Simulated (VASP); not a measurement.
# Pd (Fm-3m) in VASP: single point with PBE

Aim: the single point of Pd with PBE.

All numbers are computed with VASP 6.6.1; they aren't measurements. Logs are shortened: lines on timing, memory, paths and dates and some standing lists are left out, and cuts for length are marked.

## 1. The cell of the first run

Symmetry: Fm-3m, No. 225, cubic system. The conventional cell has a = 4.300 Å, b = 4.300 Å, c = 4.300 Å, α = 90.00°, β = 90.00°, γ = 90.00°. Within 4.0 Å of Pd (site symmetry m-3m) lie 12 Pd at 3.04 Å.

## 2. Single point, PBE, collinear spin

Contents of INCAR:

```
SYSTEM = Pd
ALGO = Normal
EDIFF = 1E-6
ENCUT = 500
GGA = PE
GGA_COMPAT = .FALSE.
ISIF = 2
ISMEAR = -1
ISPIN = 2
LASPH = .TRUE.
LCHARG = .FALSE.
LMAXMIX = 4
LORBIT = 11
LREAL = .FALSE.
LWAVE = .FALSE.
MAGMOM = 0.3
NBANDS = 15
NELM = 200
PREC = Accurate
SIGMA = 0.1
```

Contents of KPOINTS:

```
k-points
0
G
  14 14 14
  0 0 0
```

Contents of POSCAR:

```
Pd
1.0
    0.0000000000      2.1500000000      2.1500000000
    2.1500000000      0.0000000000      2.1500000000
    2.1500000000      2.1500000000      0.0000000000
Pd
1
Direct
    0.0000000000      0.0000000000      0.0000000000
```

Potentials or basis: VASP PAW PBE potentials, release 64 (Pd).

On the command line:

```console
$ cat potpaw_PBE.64/Pd/POTCAR > POTCAR
$ mpirun -np 1 vasp_std > vasp.out
```

OUTCAR:

```text
SYSTEM = Pd
   EDIFF = 1E-6
   ENCUT = 500
   GGA = PE
   ISIF = 2
   ISMEAR = -1
   ISPIN = 2
   LASPH = .TRUE.
   LORBIT = 11
   LREAL = .FALSE.
   NELM = 200
   PREC = Accurate

 ion  position               nearest neighbor table
   1  0.000  0.000  0.000-

  LATTYP: Found a face centered cubic cell.
 ALAT       =     4.3000000000

  Lattice vectors:

 A1 = (   0.0000000000,   2.1500000000,   2.1500000000)
 A2 = (   2.1500000000,   0.0000000000,   2.1500000000)
 A3 = (   2.1500000000,   2.1500000000,   0.0000000000)

Analysis of symmetry for initial positions (statically):
=====================================================================
 Subroutine PRICEL returns:
 Original cell was already a primitive cell.

 Routine SETGRP: Setting up the symmetry group for a
 face centered cubic supercell.

 Subroutine GETGRP returns: Found 48 space group operations
 (whereof 48 operations were pure point group operations)
 out of a pool of 48 trial point group operations.

The static configuration has the point symmetry O_h .

Analysis of symmetry for dynamics (positions and initial velocities):
=====================================================================
 Subroutine PRICEL returns:
 Original cell was already a primitive cell.

 Routine SETGRP: Setting up the symmetry group for a
 face centered cubic supercell.

 Subroutine GETGRP returns: Found 48 space group operations
 (whereof 48 operations were pure point group operations)
 out of a pool of 48 trial point group operations.

The dynamic configuration has the point symmetry O_h .

Analysis of structural, dynamic, and magnetic symmetry:
=====================================================================
 Subroutine PRICEL returns:
 Original cell was already a primitive cell.

 Routine SETGRP: Setting up the symmetry group for a
 face centered cubic supercell.

 Subroutine GETGRP returns: Found 48 space group operations
 (whereof 48 operations were pure point group operations)
 out of a pool of 48 trial point group operations.

The overall configuration has the point symmetry O_h .

 Subroutine INISYM returns: Found 48 space group operations
 (whereof 48 operations are pure point group operations),
 and found     1 'primitive' translations

----------------------------------------------------------------------------------------

                                     Primitive cell

  volume of cell :      19.8767

  direct lattice vectors                    reciprocal lattice vectors
     0.000000000  2.150000000  2.150000000    -0.232558140  0.232558140  0.232558140
     2.150000000  0.000000000  2.150000000     0.232558140 -0.232558140  0.232558140
     2.150000000  2.150000000  0.000000000     0.232558140  0.232558140 -0.232558140

  length of vectors
     3.040559159  3.040559159  3.040559159     0.402802513  0.402802513  0.402802513

  position of ions in fractional coordinates (direct lattice)
     0.000000000  0.000000000  0.000000000

  ion indices of the primitive-cell ions
   primitive index   ion index
                 1           1

----------------------------------------------------------------------------------------

 KPOINTS: k-points

Automatic generation of k-mesh.
 Grid dimensions read from file:
 generate k-points for:   14   14   14

 Generating k-lattice:

  Cartesian coordinates                     Fractional coordinates (reciprocal lattice)
    -0.016611296  0.016611296  0.016611296     0.071428571  0.000000000  0.000000000
     0.016611296 -0.016611296  0.016611296     0.000000000  0.071428571  0.000000000
     0.016611296  0.016611296 -0.016611296     0.000000000  0.000000000  0.071428571

  Length of vectors
     0.028771608  0.028771608  0.028771608

  Shift w.r.t. Gamma in fractional coordinates (k-lattice)
     0.000000000  0.000000000  0.000000000

 Subroutine IBZKPT returns following result:
 ===========================================

 Found    104 irreducible k-points:

 Following reciprocal coordinates:
            Coordinates               Weight
  0.000000  0.000000  0.000000      1.000000
  0.071429  0.000000  0.000000      8.000000
  0.142857  0.000000  0.000000      8.000000
  0.214286  0.000000  0.000000      8.000000
  0.285714  0.000000  0.000000      8.000000
  0.357143  0.000000  0.000000      8.000000
[... 16 lines left out ...]
  0.214286  0.142857  0.000000     24.000000
  0.285714  0.142857  0.000000     24.000000
 [... further k-points ...]
   k-points           NKPTS =    104   k-points in BZ     NKDIM =    104   number of bands    NBANDS=     15
   number of dos      NEDOS =    301   number of ions     NIONS =      1
   total plane-waves  NPLWV =  13824
   dimension x,y,z NGX =    24 NGY =   24 NGZ =   24
   dimension x,y,z NGXF=    48 NGYF=   48 NGZF=   48
   ions per type =               1
   NGX,Y,Z   is equivalent  to a cutoff of  13.12, 13.12, 13.12 a.u.
   NGXF,Y,Z  is equivalent  to a cutoff of  26.24, 26.24, 26.24 a.u.
 SYSTEM =  Pd
   PREC   = accura    normal or accurate (medium, high low for compatibility)
   ISTART =      0    job   : 0-new  1-cont  2-samecut
   ICHARG =      2    charge: 1-file 2-atom 10-const
   ISPIN  =      2    spin polarized calculation?
   LNONCOLLINEAR =      F non collinear calculations
   LSORBIT =      F    spin-orbit coupling
   LASPH  =      T    aspherical Exc in radial PAW
   ENCUT  =  500.0 eV  36.75 Ry    6.06 a.u.   5.54  5.54  5.54*2*pi/ulx,y,z
   NELM   =    200;   NELMIN=  2; NELMDL= -5     # of ELM steps
   EDIFF  = 0.1E-05   stopping-criterion for ELM
   LREAL  =      F    real-space projection
   EDIFFG = 0.1E-04   stopping-criterion for IOM
   NSW    =      0    number of steps for IOM
   IBRION =     -1    ionic relax: 0-MD 1-quasi-New 2-CG
   NFREE  =      0    steps in history (QN), initial steepest desc. (CG)
   ISIF   =      2    stress and relaxation
   ISYM   =      2    0-nonsym 1-usesym 2-fastsym
   POTIM  = 0.5000    time-step for ionic-motion
   TEBEG  =    0.0;   TEEND  =   0.0 temperature during run
   PSTRESS=    0.0 pullay stress
   NELECT =      10.0000    total number of electrons
   NUPDOWN=      -1.0000    fix difference up-down
   EMIN   =  10.00;   EMAX   =-10.00  energy-range for DOS
   EFERMI =   0.00;   METHOD = LEGACY
   ISMEAR =    -1;   SIGMA  =   0.10  broadening in eV -4-tet -1-fermi 0-gaus
   EFERMI_NEDOS =   21; number of points for ismear=-14 and -15
   IALGO  =     38    algorithm
   IMIX   =      4    mixing-type and parameters
     AMIX     =   0.40;   BMIX     =  1.00
     AMIX_MAG =   1.60;   BMIX_MAG =  1.00
  volume/ion in A,a.u.               =      19.88       134.13
  Fermi-wavevector in a.u.,A,eV,Ry     =   1.302046  2.460510 23.066285  1.695324
  Thomas-Fermi vector in A             =   2.433140
   LORBIT       =     11    0 simple, 1 ext, 2 COOP (PROOUT), +10 PAW based schemes
   GGA     = PE    functional components
   LHFCALC =     F    Hartree Fock is set to
   AEXX    =    0.0000 exact exchange contribution
   IVDW    =     0    specifies the selected vdW correction
   LEPSILON=     F    determine dielectric tensor
   LRPA    =     F    only Hartree local field effects (RPA)
 spin polarized calculation
  energy-cutoff  :      500.00
  volume of cell :       19.88
 maximum number of plane-waves:       531
 NGX is ok and might be reduce to    24

 number of electron      10.0000000 magnetization       0.3000000

 number of electron       9.9999999 magnetization       0.2343278

 Free energy of the ion-electron system (eV)
  ---------------------------------------------------
  ext. energy  EPLUGINS =         0.00000000
  ---------------------------------------------------
  free energy    TOTEN  =        -4.85949498 eV

  energy without entropy =       -4.78148514  energy(sigma->0) =       -4.82049006

 E-fermi :   5.5772     XC(G=0): -11.4044

 val. band max:        5.5748386698   @ k =   0.5000   0.3571   0.0714
 cond. band min:       5.5789701489   @ k =   0.5000   0.0000   0.0000
 fundamental gap:      0.0041314791
 Fermi energy:         5.5772351786

 spin component 1

 k-point     1 :       0.0000    0.0000    0.0000
  band No.  band energies     occupation
      1       0.4299      1.00000
      2       3.6858      1.00000
      3       3.6858      1.00000
      4       3.6858      1.00000
      5       4.6806      0.99987
      6       4.6806      0.99987
      7      22.1862      0.00000
      8      25.2938      0.00000
      9      25.2938      0.00000
     10      25.2938      0.00000
     11      29.6829      0.00000
     12      30.7404      0.00000
     13      30.7404      0.00000
     14      30.7404      0.00000
     15      32.9993      0.00000

 k-point     2 :       0.0714    0.0000    0.0000
  band No.  band energies     occupation
      1       0.5738      1.00000
      2       3.6503      1.00000
      3       3.7260      1.00000
      4       3.7260      1.00000
      5       4.6650      0.99989
      6       4.6650      0.99989
      7      22.2008      0.00000
      8      24.1464      0.00000
      9      25.3478      0.00000
     10      25.3478      0.00000
     11      29.5879      0.00000
     12      30.5507      0.00000
     13      30.5507      0.00000
     14      31.3726      0.00000
     15      32.9753      0.00000
[... 365 lines left out ...]
      3       4.0362      1.00000
      4       4.0909      1.00000
      5       4.4299      0.99999
      6       4.8823      0.99904
      7      20.9037      0.00000
      8      22.6777      0.00000
      9      22.7315      0.00000
     10      24.2992      0.00000
     11      26.8516      0.00000
     12      30.5756      0.00000
     13      30.7515      0.00000
     14      32.4604      0.00000
     15      33.0119      0.00000

 k-point    24 :       0.2857    0.1429    0.0000
  band No.  band energies     occupation
      1       2.1383      1.00000
      2       3.2432      1.00000
      3       3.9062      1.00000
      4       4.1449      1.00000
      5       4.8327      0.99942
      6       5.0271      0.99594
      7      18.3708      0.00000
      8      22.0905      0.00000
      9      22.4722      0.00000
     10      24.2154      0.00000
     11      27.0296      0.00000
     12      30.3833      0.00000
     13      30.6986      0.00000
     14      32.6552      0.00000
     15      33.1326      0.00000

 [... further k-points ...]

 spin component 2

 k-point     1 :       0.0000    0.0000    0.0000
  band No.  band energies     occupation
      1       0.4418      1.00000
      2       3.8676      1.00000
      3       3.8676      1.00000
      4       3.8676      1.00000
      5       4.8291      0.99944
      6       4.8291      0.99944
      7      22.1739      0.00000
      8      25.2989      0.00000
      9      25.2989      0.00000
     10      25.2989      0.00000
     11      29.6554      0.00000
     12      30.7713      0.00000
     13      30.7713      0.00000
     14      30.7713      0.00000
     15      33.2996      0.00000

 k-point     2 :       0.0714    0.0000    0.0000
  band No.  band energies     occupation
      1       0.5858      1.00000
      2       3.8305      1.00000
      3       3.9081      1.00000
      4       3.9081      1.00000
      5       4.8131      0.99952
      6       4.8131      0.99952
      7      22.1927      0.00000
      8      24.1523      0.00000
      9      25.3557      0.00000
     10      25.3557      0.00000
     11      29.5952      0.00000
     12      30.5814      0.00000
     13      30.5814      0.00000
     14      31.3766      0.00000
     15      33.2650      0.00000
[... 365 lines left out ...]
      3       4.2077      1.00000
      4       4.2739      1.00000
      5       4.5799      0.99995
      6       5.0348      0.99561
      7      20.9303      0.00000
      8      22.7089      0.00000
      9      22.7324      0.00000
     10      24.3046      0.00000
     11      26.9187      0.00000
     12      30.5894      0.00000
     13      30.7643      0.00000
     14      32.4877      0.00000
     15      33.3114      0.00000

 k-point    24 :       0.2857    0.1429    0.0000
  band No.  band energies     occupation
      1       2.1753      1.00000
      2       3.4023      1.00000
      3       4.0619      1.00000
      4       4.3201      1.00000
      5       4.9858      0.99731
      6       5.1896      0.97970
      7      18.4091      0.00000
      8      22.1244      0.00000
      9      22.4708      0.00000
     10      24.2464      0.00000
     11      27.0692      0.00000
     12      30.3960      0.00000
     13      30.7102      0.00000
     14      32.7305      0.00000
     15      33.3863      0.00000

 [... further k-points ...]

------------------------ aborting loop because EDIFF is reached ----------------------------------------

  FORCE on cell =-STRESS in cart. coord.  units (eV):
  Direction    XX          YY          ZZ          XY          YZ          ZX
  --------------------------------------------------------------------------------------
  -------------------------------------------------------------------------------------
  Total       -2.5593279     -2.5593279     -2.5593279      0.0000000      0.0000000      0.0000000
  in kB     -206.2961562   -206.2961562   -206.2961562      0.0000000      0.0000000      0.0000000
  external PRESSURE =    -206.2961562 kB  Pullay stress =       0.0000000 kB

 VOLUME and BASIS-vectors are now :
 -----------------------------------------------------------------------------
  energy-cutoff  :      500.00
  volume of cell :       19.88
      direct lattice vectors                 reciprocal lattice vectors
     0.000000000  2.150000000  2.150000000    -0.232558140  0.232558140  0.232558140
     2.150000000  0.000000000  2.150000000     0.232558140 -0.232558140  0.232558140
     2.150000000  2.150000000  0.000000000     0.232558140  0.232558140 -0.232558140

 POSITION                                       TOTAL-FORCE (eV/Angst)
 -----------------------------------------------------------------------------------
      0.00000      0.00000      0.00000         0.000000      0.000000      0.000000
 -----------------------------------------------------------------------------------
    total drift:                               -0.000000      0.000000      0.000000

  FREE ENERGIE OF THE ION-ELECTRON SYSTEM (eV)
  ---------------------------------------------------
  free  energy   TOTEN  =        -4.8594949846 eV

  energy  without entropy=       -4.7814851422  energy(sigma->0) =       -4.82049006

 total charge

# of ion       s       p       d       tot
------------------------------------------
    1        0.361   0.240   8.407   9.008

 magnetization (x)

# of ion       s       p       d       tot
------------------------------------------
    1       -0.001  -0.003   0.244   0.240
```

Run time: 37 s. Hardware: 1 thread of Intel Xeon 8481C, shared host; peak memory 0.18 GiB.

Results:

- Free energy: -4.8595 eV
- Pressure: -20.6 GPa
- Net moment: 0.23 μB per cell
- Site moments: Pd +0.24 μB
- Valence electrons inside the program's atomic spheres: Pd 9.01

Caveat: the cell stands under tension; a moment this small can come from the mesh or the smearing.
